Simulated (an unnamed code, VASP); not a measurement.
**One calculation of Si, two programs**

```
Si
1.0
     0.01018    2.71547    2.71547
     2.72565    0.00000    2.72565
     2.71547    2.71547    0.01018
Si
2
Direct
  0.50000 0.50000 0.50000
  0.75000 0.75000 0.75000
```

Change from the starting cell: strain +0.0075 x Voigt [0, 0, 0, 0, 1, 0], atoms carried along.

Alike in both runs: task single point; functional r2SCAN; k mesh 10 × 10 × 10; occupations gaussian, width 0.05 eV; no spin polarisation.

```csv
,VASP,unnamed code
version,VASP 6.6.1,unnamed code
potentials or method,"VASP PAW PBE potentials, release 64 (Si)","scalar-relativistic, plane waves, PAW"
plane-wave cutoff (eV),520,500
valence electrons in the cell,8,8
```

|  | VASP | unnamed code | unnamed code less VASP |
| --- | --- | --- | --- |
| gap on the k mesh at the Fermi level (eV) | 0.77 | 0.75 | -0.015 |
| least direct gap on the mesh (eV) | 2.69 | 2.67 | -0.016 |
| pressure (GPa) | 0.5 | 0.7 | +0.25 |
| traceless stress, the component that is largest in VASP (GPa) | -0.82 | -0.82 | +0.003 |
| rms of the force components (eV/Å) | 0.042 | 0.043 | +0.0005 |

VASP's potentials were made for PBE, not for r2SCAN. Atom by atom the forces differ by 0.001 eV/Å (rms over components). With one functional, cell and mesh, what is left measures potentials, basis and numerics.

Time and hardware:

|  | VASP | unnamed code |
| --- | --- | --- |
| wall time | not given | 5.9 s |
| run on | 1 core | 1 thread |
| processor | Intel Xeon 8259CL | AMD EPYC 7R43 (Zen 3) |
| launch command | `mpirun -np 1 vasp_std > vasp.out` | `dft run input.yaml --threads 1 --pin off --max-ram 2560MiB --backend cpu --events-out ev --progress --plain --runs-dir out` |

Each run was timed once on a host shared with other jobs, which can slow it. A run may also have computed things that aren't shown. The unnamed code was a development build. These times show the scale of the cost.
